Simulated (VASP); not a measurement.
# NdAgO4 (Cmmm) in VASP: single point with PBE

Aim: the single point of NdAgO4 with PBE.

Program: VASP 6.6.1. These are calculated values, not measurements. Logs are shortened: lines on timing, memory, paths and dates and some standing lists are left out, and cuts for length are marked.

### 1 The cell of the first run

It takes space group Cmmm (No. 65, orthorhombic). Conventional cell: a = 5.258 Å, b = 6.008 Å, c = 5.076 Å, α = 90.00°, β = 90.00°, γ = 90.00°. Within 3.0 Å of Nd (site symmetry mmm) lie 6 O at 2.28 to 2.73 Å. Ag (site symmetry mmm) has 8 O at 2.00 to 2.64 Å within 2.7 Å. O (site symmetry m2m) has 1 O at 1.44 Å within 1.9 Å. Within 2.7 Å of O (site symmetry 2/m) lie 2 Ag at 2.00 Å and 2 O at 2.63 Å.

The cell was generated, and may not be a known phase.

### 2 Single point, PBE

The input, INCAR:

```
PREC = Accurate
ENCUT = 600
EDIFF = 1E-6
ISMEAR = 0
SIGMA = 0.1
LREAL = False
LASPH = True
NELM = 200
ALGO = Normal
ISIF = 2
LWAVE = False
LCHARG = False
GGA = PE
NBANDS = 32
GGA_COMPAT = False
LMAXMIX = 6
```

The input, KPOINTS:

```
regular mesh
0
Gamma
  10 10 8
```

The input, POSCAR:

```
NdAgO4
1.0
    2.6287885857     -3.0038575276      0.0000000000
    2.6287885857      3.0038575276      0.0000000000
    0.0000000000      0.0000000000      5.0760287896
Nd Ag O
1 1 4
Direct
    0.0000000000      0.0000000000      0.0000000000
    0.5000000000      0.5000000000      0.5000000000
    0.6198294603      0.3801705397      0.0000000000
    0.3801705397      0.6198294603      0.0000000000
    0.5000000000      0.0000000000      0.5000000000
    0.0000000000      0.5000000000      0.5000000000
```

Potentials or basis: VASP PAW PBE potentials, release 64 (Nd_3, Ag, O), 4f in core.

On the command line:

```sh
$ cat potpaw_PBE.64/Nd_3/POTCAR potpaw_PBE.64/Ag/POTCAR potpaw_PBE.64/O/POTCAR > POTCAR
$ mpirun -np 1 vasp_std > vasp.out
```

OUTCAR:

```text
PREC = Accurate
   ENCUT = 600
   EDIFF = 1E-6
   ISMEAR = 0
   LREAL = False
   LASPH = True
   NELM = 200
   ISIF = 2
   GGA = PE

 ion  position               nearest neighbor table
   1  0.000  0.000  0.000-   3 2.28   4 2.28   3 2.73   4 2.73   3 2.73   4 2.73   2 3.65   2 3.65
                             2 3.65   2 3.65
   2  0.500  0.500  0.500-   5 2.00   6 2.00   5 2.00   6 2.00   3 2.64   4 2.64   3 2.64   4 2.64
                             1 3.65   1 3.65   1 3.65   1 3.65
   3  0.620  0.380  0.000-   4 1.44   1 2.28   2 2.64   2 2.64   1 2.73   1 2.73
   4  0.380  0.620  0.000-   3 1.44   1 2.28   2 2.64   2 2.64   1 2.73   1 2.73
   5  0.500  0.000  0.500-   2 2.00   2 2.00
   6  0.000  0.500  0.500-   2 2.00   2 2.00

  LATTYP: Found a base centered orthorhombic cell.
 ALAT       =     5.2575771714
 B/A-ratio  =     1.1426774842
 C/A-ratio  =     0.9654691932

  Lattice vectors:

 A1 = (   2.6287885857,  -3.0038575276,   0.0000000000)
 A2 = (   2.6287885857,   3.0038575276,   0.0000000000)
 A3 = (   0.0000000000,   0.0000000000,   5.0760287896)

Analysis of symmetry for initial positions (statically):
=====================================================================
 Subroutine PRICEL returns:
 Original cell was already a primitive cell.

 Routine SETGRP: Setting up the symmetry group for a
 base centered orthorhombic supercell.

 Subroutine GETGRP returns: Found  8 space group operations
 (whereof  8 operations were pure point group operations)
 out of a pool of  8 trial point group operations.

The static configuration has the point symmetry D_2h.

Analysis of symmetry for dynamics (positions and initial velocities):
=====================================================================
 Subroutine PRICEL returns:
 Original cell was already a primitive cell.

 Routine SETGRP: Setting up the symmetry group for a
 base centered orthorhombic supercell.

 Subroutine GETGRP returns: Found  8 space group operations
 (whereof  8 operations were pure point group operations)
 out of a pool of  8 trial point group operations.

The dynamic configuration has the point symmetry D_2h.

 Subroutine INISYM returns: Found  8 space group operations
 (whereof  8 operations are pure point group operations),
 and found     1 'primitive' translations

----------------------------------------------------------------------------------------

                                     Primitive cell

  volume of cell :      80.1658

  direct lattice vectors                    reciprocal lattice vectors
     2.628788586 -3.003857528  0.000000000     0.190201678 -0.166452635  0.000000000
     2.628788586  3.003857528  0.000000000     0.190201678  0.166452635  0.000000000
     0.000000000  0.000000000  5.076028790     0.000000000  0.000000000  0.197004399

  length of vectors
     3.991702578  3.991702578  5.076028790     0.252751178  0.252751178  0.197004399

  position of ions in fractional coordinates (direct lattice)
     0.000000000  0.000000000  0.000000000
     0.500000000  0.500000000  0.500000000
     0.619829460  0.380170540  0.000000000
     0.380170540  0.619829460  0.000000000
     0.500000000  0.000000000  0.500000000
     0.000000000  0.500000000  0.500000000

  ion indices of the primitive-cell ions
   primitive index   ion index
                 1           1
                 2           2
                 3           3
                 4           4
                 5           5
                 6           6

----------------------------------------------------------------------------------------

 KPOINTS: regular mesh

Automatic generation of k-mesh.
 Grid dimensions read from file:
 generate k-points for:   10   10    8

 Generating k-lattice:

  Cartesian coordinates                     Fractional coordinates (reciprocal lattice)
     0.019020168 -0.016645263  0.000000000     0.100000000  0.000000000  0.000000000
     0.019020168  0.016645263  0.000000000     0.000000000  0.100000000  0.000000000
     0.000000000  0.000000000  0.024625550     0.000000000  0.000000000  0.125000000

  Length of vectors
     0.025275118  0.025275118  0.024625550

  Shift w.r.t. Gamma in fractional coordinates (k-lattice)
     0.000000000  0.000000000  0.000000000

 Subroutine IBZKPT returns following result:
 ===========================================

 Found    155 irreducible k-points:

 Following reciprocal coordinates:
            Coordinates               Weight
  0.000000  0.000000  0.000000      1.000000
  0.100000  0.000000  0.000000      4.000000
  0.200000  0.000000  0.000000      4.000000
  0.300000 -0.000000  0.000000      4.000000
  0.400000 -0.000000  0.000000      4.000000
  0.500000  0.000000  0.000000      2.000000
[... 16 lines left out ...]
  0.300000  0.300000  0.000000      2.000000
  0.400000  0.300000  0.000000      4.000000
 [... further k-points ...]
   k-points           NKPTS =    155   k-points in BZ     NKDIM =    155   number of bands    NBANDS=     32
   number of dos      NEDOS =    301   number of ions     NIONS =      6
   total plane-waves  NPLWV =  43008
   dimension x,y,z NGX =    32 NGY =   32 NGZ =   42
   dimension x,y,z NGXF=    64 NGYF=   64 NGZF=   84
   ions per type =               1   1   4
   NGX,Y,Z   is equivalent  to a cutoff of  13.33, 13.33, 13.76 a.u.
   NGXF,Y,Z  is equivalent  to a cutoff of  26.65, 26.65, 27.51 a.u.
 SYSTEM =  unknown system
   PREC   = accura    normal or accurate (medium, high low for compatibility)
   ISTART =      0    job   : 0-new  1-cont  2-samecut
   ICHARG =      2    charge: 1-file 2-atom 10-const
   ISPIN  =      1    spin polarized calculation?
   LNONCOLLINEAR =      F non collinear calculations
   LSORBIT =      F    spin-orbit coupling
   LASPH  =      T    aspherical Exc in radial PAW
   ENCUT  =  600.0 eV  44.10 Ry    6.64 a.u.   7.97  7.97 10.14*2*pi/ulx,y,z
   NELM   =    200;   NELMIN=  2; NELMDL= -5     # of ELM steps
   EDIFF  = 0.1E-05   stopping-criterion for ELM
   LREAL  =      F    real-space projection
   EDIFFG = 0.1E-04   stopping-criterion for IOM
   NSW    =      0    number of steps for IOM
   IBRION =     -1    ionic relax: 0-MD 1-quasi-New 2-CG
   NFREE  =      0    steps in history (QN), initial steepest desc. (CG)
   ISIF   =      2    stress and relaxation
   ISYM   =      2    0-nonsym 1-usesym 2-fastsym
   POTIM  = 0.5000    time-step for ionic-motion
   TEBEG  =    0.0;   TEEND  =   0.0 temperature during run
   PSTRESS=    0.0 pullay stress
   NELECT =      46.0000    total number of electrons
   NUPDOWN=      -1.0000    fix difference up-down
   EMIN   =  10.00;   EMAX   =-10.00  energy-range for DOS
   EFERMI =   0.00;   METHOD = LEGACY
   ISMEAR =     0;   SIGMA  =   0.10  broadening in eV -4-tet -1-fermi 0-gaus
   EFERMI_NEDOS =   21; number of points for ismear=-14 and -15
   IALGO  =     38    algorithm
   IMIX   =      4    mixing-type and parameters
     AMIX     =   0.40;   BMIX     =  1.00
     AMIX_MAG =   1.60;   BMIX_MAG =  1.00
  volume/ion in A,a.u.               =      13.36        90.16
  Fermi-wavevector in a.u.,A,eV,Ry     =   1.360393  2.570770 25.179886  1.850669
  Thomas-Fermi vector in A             =   2.487059
   LORBIT       =      0    0 simple, 1 ext, 2 COOP (PROOUT), +10 PAW based schemes
   GGA     = PE    functional components
   LHFCALC =     F    Hartree Fock is set to
   AEXX    =    0.0000 exact exchange contribution
   IVDW    =     0    specifies the selected vdW correction
   LEPSILON=     F    determine dielectric tensor
   LRPA    =     F    only Hartree local field effects (RPA)
 non-spin polarized calculation
 Gauss-broadening in eV      SIGMA  =   0.10
  energy-cutoff  :      600.00
  volume of cell :       80.17
 maximum number of plane-waves:      2702
   NGX = 15   NGY = 15   NGZ = 21

 number of electron      45.9999995 magnetization

 Free energy of the ion-electron system (eV)
  ---------------------------------------------------
  ext. energy  EPLUGINS =         0.00000000
  ---------------------------------------------------
  free energy    TOTEN  =       -32.27276266 eV

  energy without entropy =      -32.25503634  energy(sigma->0) =      -32.26389950

 E-fermi :   3.8993     XC(G=0): -10.8844

 val. band max:        3.8980247046   @ k =  -0.4000   0.4000   0.0000
 cond. band min:       3.9039443156   @ k =   0.2000   0.0000   0.3750
 fundamental gap:      0.0059196110
 Fermi energy:         3.8992652250

 k-point     1 :       0.0000    0.0000    0.0000
  band No.  band energies     occupation
      1     -34.3743      2.00000
      2     -18.4540      2.00000
      3     -15.7881      2.00000
      4     -15.3277      2.00000
      5     -15.3029      2.00000
      6     -13.5028      2.00000
[... 24 lines left out ...]
     31      11.3411      0.00000
     32      12.7899      0.00000

 k-point     2 :       0.1000    0.0000    0.0000
  band No.  band energies     occupation
      1     -34.3723      2.00000
      2     -18.5019      2.00000
      3     -15.7374      2.00000
      4     -15.3246      2.00000
      5     -15.2764      2.00000
      6     -13.4657      2.00000
[... 24 lines left out ...]
     31      11.5389      0.00000
     32      12.9988      0.00000

 k-point     3 :       0.2000    0.0000    0.0000
  band No.  band energies     occupation
      1     -34.3670      2.00000
      2     -18.6198      2.00000
      3     -15.6153      2.00000
      4     -15.3165      2.00000
      5     -15.1984      2.00000
      6     -13.3661      2.00000
[... 24 lines left out ...]
     31      11.9133      0.00000
     32      13.5294      0.00000

 k-point     4 :       0.3000   -0.0000    0.0000
  band No.  band energies     occupation
      1     -34.3605      2.00000
      2     -18.7540      2.00000
      3     -15.4853      2.00000
      4     -15.3064      2.00000
      5     -15.0800      2.00000
      6     -13.2360      2.00000
[... 654 lines left out ...]
     31      12.5967      0.00000
     32      14.1076      0.00000

 k-point    23 :       0.3000    0.3000    0.0000
  band No.  band energies     occupation
      1     -34.3476      2.00000
      2     -18.6270      2.00000
      3     -16.1868      2.00000
      4     -15.2864      2.00000
      5     -15.1165      2.00000
      6     -12.8042      2.00000
[... 24 lines left out ...]
     31      11.7235      0.00000
     32      13.6093      0.00000

 k-point    24 :       0.4000    0.3000    0.0000
  band No.  band energies     occupation
      1     -34.3431      2.00000
      2     -18.6061      2.00000
      3     -16.1895      2.00000
      4     -15.2791      2.00000
      5     -15.2400      2.00000
      6     -12.7905      2.00000
[... 24 lines left out ...]
     31      12.1839      0.00000
     32      13.7120      0.00000

 [... further k-points ...]

------------------------ aborting loop because EDIFF is reached ----------------------------------------

  FORCE on cell =-STRESS in cart. coord.  units (eV):
  Direction    XX          YY          ZZ          XY          YZ          ZX
  --------------------------------------------------------------------------------------
  -------------------------------------------------------------------------------------
  Total       -0.1331800      0.2269023     -0.1324001      0.0000000      0.0000000      0.0000000
  in kB       -2.6617082      4.5348247     -2.6461213      0.0000000      0.0000000      0.0000000
  external PRESSURE =      -0.2576682 kB  Pullay stress =       0.0000000 kB

 VOLUME and BASIS-vectors are now :
 -----------------------------------------------------------------------------
  energy-cutoff  :      600.00
  volume of cell :       80.17
      direct lattice vectors                 reciprocal lattice vectors
     2.628788586 -3.003857528  0.000000000     0.190201678 -0.166452635  0.000000000
     2.628788586  3.003857528  0.000000000     0.190201678  0.166452635  0.000000000
     0.000000000  0.000000000  5.076028790     0.000000000  0.000000000  0.197004399

 POSITION                                       TOTAL-FORCE (eV/Angst)
 -----------------------------------------------------------------------------------
      0.00000      0.00000      0.00000        -0.000000      0.000000      0.000000
      2.62879      0.00000      2.53801         0.000000      0.000000      0.000000
      2.62879     -0.71990      0.00000        -0.000000     -0.182477      0.000000
      2.62879      0.71990      0.00000        -0.000000      0.182477      0.000000
      1.31439     -1.50193      2.53801        -0.000000     -0.000000      0.000000
      1.31439      1.50193      2.53801        -0.000000      0.000000      0.000000
 -----------------------------------------------------------------------------------
    total drift:                               -0.000000     -0.000000     -0.000000

  FREE ENERGIE OF THE ION-ELECTRON SYSTEM (eV)
  ---------------------------------------------------
  free  energy   TOTEN  =       -32.2727626642 eV

  energy  without entropy=      -32.2550363400  energy(sigma->0) =      -32.26389950
```

Run time: 7.5 min. Hardware: 1 thread of AMD EPYC 7R13 (Zen 3), shared host; peak memory 0.51 GiB.

What came out:

```
Free energy            : -32.2728 eV
Pressure               : 0.0 GPa
Largest force          : 0.182 eV/Å
Band gap on the k mesh : zero (bands 23 and 24 overlap by 0.70 eV)
```

Forces in eV/Å, atoms in the order of the input:
```
Nd   0.000  0.000  0.000
Ag   0.000  0.000  0.000
O    0.000 -0.182  0.000
O    0.000  0.182  0.000
O    0.000  0.000  0.000
O    0.000  0.000  0.000
```

Stress tensor (GPa, compression positive):
```
-0.27  0.00  0.00
 0.00  0.45  0.00
 0.00  0.00 -0.26
```

Levels at points of the mesh, in eV from the Fermi level:
| k point | band 20 | band 21 | band 22 | band 23 | band 24 | band 25 | band 26 | band 27 |
| --- | --- | --- | --- | --- | --- | --- | --- | --- |
| (0.00, 0.00, 0.00) | -1.69 | -1.40 | -1.22 | -0.63 | -0.23 | 2.80 | 3.47 | 3.59 |
| (0.50, 0.00, 0.00) | -1.38 | -0.62 | -0.10 | 0.02 | 0.42 | 2.02 | 3.54 | 3.55 |
| (0.50, 0.50, 0.00) | -0.66 | -0.40 | 0.13 | 0.15 | 3.72 | 3.72 | 4.31 | 4.65 |
| (0.00, 0.00, 0.50) | -2.01 | -1.52 | -0.76 | -0.69 | -0.31 | 3.59 | 3.92 | 4.89 |
| (0.50, 0.00, 0.50) | -0.99 | -0.79 | -0.37 | -0.25 | 0.94 | 2.04 | 3.63 | 3.93 |
| (0.50, 0.50, 0.50) | -0.42 | -0.21 | -0.12 | 0.17 | 2.34 | 3.72 | 3.76 | 4.44 |

Caveat: spin-orbit coupling is left out, which moves the levels of the heavy elements; the 4f electrons are frozen in the core, so they carry no moment and show no levels; the run has no spin polarisation.
